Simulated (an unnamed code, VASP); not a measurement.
## Si8NO14 in VASP and in the unnamed code

```
Si O N
1.0
    -4.16930   -4.16930    0.00000
     4.16930   -4.16930    0.00000
     0.00000    0.00000    5.33040
Si O N
8 14 1
Direct
  0.49953 0.49972 0.00109
  0.99954 0.48587 0.25153
  0.49952 0.49971 0.50198
  0.99952 0.53296 0.75154
  0.99953 0.98592 0.00655
  0.49954 0.00683 0.25154
  0.99953 0.98594 0.49652
  0.49954 0.00209 0.75154
  0.19254 0.48869 0.99997
  0.99952 0.18503 0.25152
  0.80651 0.48872 0.99998
  0.99956 0.79426 0.25154
  0.19254 0.48867 0.50311
  0.80650 0.48871 0.50309
  0.69299 0.00656 0.00272
  0.49951 0.69595 0.25154
  0.30607 0.00656 0.00271
  0.49952 0.30941 0.25153
  0.69299 0.00657 0.50036
  0.49952 0.69496 0.75154
  0.30607 0.00655 0.50037
  0.49952 0.30692 0.75155
  0.99953 0.81831 0.75152
```

Alike in both runs: functional LDA; k mesh 2 × 2 × 2; occupations gaussian, width 0.05 eV; collinear spin.

The unnamed code relaxed the structure, and its values are those at the end. VASP's run is a single point on that final structure, the one shown.

|  | VASP | unnamed code |
| --- | --- | --- |
| version | VASP 6.6.1 | unnamed code |
| potentials or method | VASP PAW LDA potentials, release 64 (Si, O, N) | scalar-relativistic, plane waves, PAW |
| plane-wave cutoff (eV) | 520 | 420 |
| valence electrons in the cell | 121 | 121 |

VASP gave:

| Item | Value |
| --- | --- |
| rms of the force components (eV/Å) | 0.021 |
| net moment per atom (μB) | 0.00 |

Question: What did the unnamed code give for the same quantities?

Answer: rms of the force components (eV/Å): 0.004; net moment per atom (μB): 0.00.

The unnamed code warns that its potentials were made for another functional, while VASP's fit it. LDA's correlation is that of Perdew and Zunger in VASP and of Perdew and Wang (1992) in the unnamed code. The unnamed code's warnings: filled band counts differ across k points, seeded moment not kept.

The k mesh is coarse, so the values compare programs but aren't converged.

Cost of the runs:

- unnamed code: 37 s of wall time on 2 threads of an Intel Xeon Platinum 8259CL (Skylake/Cascade Lake), started by `dft run input.yaml --threads 2 --pin off --max-ram 5120MiB --backend cpu --events-out ev --progress --plain --runs-dir out`.

Each time is that of a single run on a shared host, so it is rough. The unnamed code's time covers its whole relaxation, of 6 steps. The unnamed code was a development build.
